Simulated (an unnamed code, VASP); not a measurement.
## BN: VASP beside the unnamed code

```xyz
4
Lattice="2.5040 0.0000 0.0000 -1.2520 2.1685 0.0000 0.0000 0.0000 6.6612" Properties=species:S:1:pos:R:3 pbc="T T T"
B    -0.1314    1.1892    2.0724
B     1.4199    0.7566    4.9503
N    -0.3295    1.6329    4.9335
N     1.5450    0.7584    1.3662
```

Change from the starting cell: all atoms moved at random (sigma 0.3 Å a component).

Alike in both runs: task single point; functional r2SCAN; k mesh 12 × 12 × 4; occupations gaussian, width 0.05 eV; no spin polarisation.

|  | VASP | unnamed code |
| --- | --- | --- |
| version | VASP 6.6.1 | unnamed code |
| potentials or method | VASP PAW PBE potentials, release 64 (B, N) | scalar-relativistic, plane waves, PAW |
| plane-wave cutoff (eV) | 660 | 500 |
| valence electrons in the cell | 16 | 16 |

VASP gave:

- gap on the k mesh at the Fermi level (eV): none
- rms of the force components (eV/Å): 8.843

Question: Which values does the unnamed code return?

Answer: gap on the k mesh at the Fermi level (eV): none; rms of the force components (eV/Å): 8.802.

VASP's potentials were made for PBE, not for r2SCAN. Atom by atom the forces differ by 0.064 eV/Å (rms over components). A gap of «none» marks a metal or a gap that the smearing closes.

Cost of the runs:

- unnamed code: 18 s of wall time on 2 threads of a virtual AMD Turin (Zen 5), started by `dft run input.yaml --threads 2 --pin off --max-ram 5120MiB --backend cpu --events-out ev --progress --plain --runs-dir out`.

Each run was timed once on a shared host, so it is rough. A time includes anything else that the run computed. The unnamed code was a development build.
